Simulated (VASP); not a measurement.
Runs of VASP 6.6.1 on Ta4Br. The structure is that of space group Pm-3m (No. 221), or close to it. The cells are those of the table. The cell was generated, and may not be a known phase.

```csv
task,spin,cell,k mesh,cutoff (eV),gap on the mesh (eV),pressure (GPa),moment (μB)
single point,off,"a = 4.487 Å, 5 atoms",4 × 4 × 4,520,none,28.2,-
single point,off,"a = 4.683 Å, 5 atoms",8 × 8 × 8,520,none,0.2,-
relaxation of cell and atoms,off,"relaxed from a = 4.487 Å, 5 atoms",4 × 4 × 4,600,none,0.1,-
single point,collinear,"a = 4.685 Å, 5 atoms",4 × 4 × 4,500,none,0.2,0.00
single point,off,"a = 4.683 Å, 5 atoms",8 × 8 × 8,500,none,0.2,-
relaxation of cell and atoms,off,"relaxed from a = 4.685 Å, 5 atoms",8 × 8 × 8,600,none,0.0,-
single point,off,"a = 4.685 Å, 5 atoms",4 × 4 × 4,520,none,0.2,-
single point,collinear,"a = 4.487 Å, 5 atoms",4 × 4 × 4,500,none,28.2,(a)
```

Alike in all rows: level PBE; potentials or basis VASP PAW PBE potentials, release 64 (Ta_pv, Br); smearing gaussian 0.1 eV.

Problem. Estimate the missing entries.

Solution. (a) 0.01.

Caveats: spin-orbit coupling is left out, which moves the levels of the heavy elements; the cell stands under pressure (at least some runs); the relaxation stopped at its first step, so nothing moved (at least some runs).

A k mesh can miss the band edges, and the runs leave out spin-orbit coupling on Br, Ta.

A gap of «none» marks levels without a gap at the run's occupations.

Wall times with 5 atoms in the input: PBE single point (6 runs), 16 to 49 s each; PBE cell relaxation (2 runs), 53 to 68 s each. They ran on one MPI rank of Intel Xeon 6975P-C (Granite Rapids) or Intel Xeon 8481C. Launch command: `mpirun -np 1 vasp_std > vasp.out`. Each time covers all that its run computed. The hosts were shared, so the times are rough.
